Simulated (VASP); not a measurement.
A run of VASP 6.6.1 is set up as follows.

Contents of INCAR:

```
PREC = Accurate ; ENCUT = 520
EDIFF = 1E-6 ; ISMEAR = -1
SIGMA = 0.0145 ; LREAL = False
LASPH = True ; NELM = 100
ALGO = Normal ; ISIF = 2
LWAVE = False ; LCHARG = False
GGA = PE ; NBANDS = 48
```

Contents of KPOINTS:

```
regular mesh
0
Gamma
  3 3 3
```

Contents of POSCAR:

```
Rb2FeCl6F
1.0
    0.0000000000      4.8105080000      4.8105080000
    4.8105080000      0.0000000000      4.8105080000
    4.8105080000      4.8105080000      0.0000000000
Fe Cl Rb F
1 6 2 1
Direct
    0.0000000000      0.0000000000      0.0000000000
    0.7843000000      0.2157000000      0.2157000000
    0.2157000000      0.7843000000      0.2157000000
    0.2157000000      0.7843000000      0.7843000000
    0.7843000000      0.2157000000      0.7843000000
    0.2157000000      0.2157000000      0.7843000000
    0.7843000000      0.7843000000      0.2157000000
    0.2500000000      0.2500000000      0.2500000000
    0.7500000000      0.7500000000      0.7500000000
    0.5000000000      0.5000000000      0.5000000000
```

Potentials or basis: VASP PAW PBE potentials, release 64 (Fe, Cl, Rb_sv, F).

Command:

```console
$ cat potpaw_PBE.64/Fe/POTCAR potpaw_PBE.64/Cl/POTCAR potpaw_PBE.64/Rb_sv/POTCAR potpaw_PBE.64/F/POTCAR > POTCAR
$ mpirun -np 1 vasp_std > vasp.out
```

Task: Estimate the pressure.

Result: 11.0 GPa.

Task: What does it give for the band gap on the k mesh?

Result: Zero (an odd number of electrons rules out a gap without spin polarisation).

Forces on the atoms (eV/Å):
```
Fe   0.000  0.000  0.000
Cl   3.119  0.000  0.000
Cl   0.000  3.119  0.000
Cl  -3.119  0.000  0.000
Cl   0.000 -3.119  0.000
Cl   0.000  0.000  3.119
Cl   0.000  0.000 -3.119
Rb   0.000  0.000  0.000
Rb   0.000  0.000  0.000
F    0.000  0.000  0.000
```

Caveat: the k points lie up to 0.38 Å⁻¹ apart, too coarse for converged energies and pressures of a metal; an odd number of electrons without spin polarisation forces a metal; a magnetic or distorted state may lie lower; the run has no spin polarisation; semilocal functionals often make such compounds metallic where correlation or magnetic order opens a gap, which also shifts bond lengths. With open d or f shells a metallic result of PBE can be an artefact of self-interaction; +U or a hybrid may open a gap.

Cost: the PBE single point behind this (10 atoms in its input) needed 83 s on one MPI rank of Intel Xeon 6975P-C (Granite Rapids). The host was shared with other jobs.
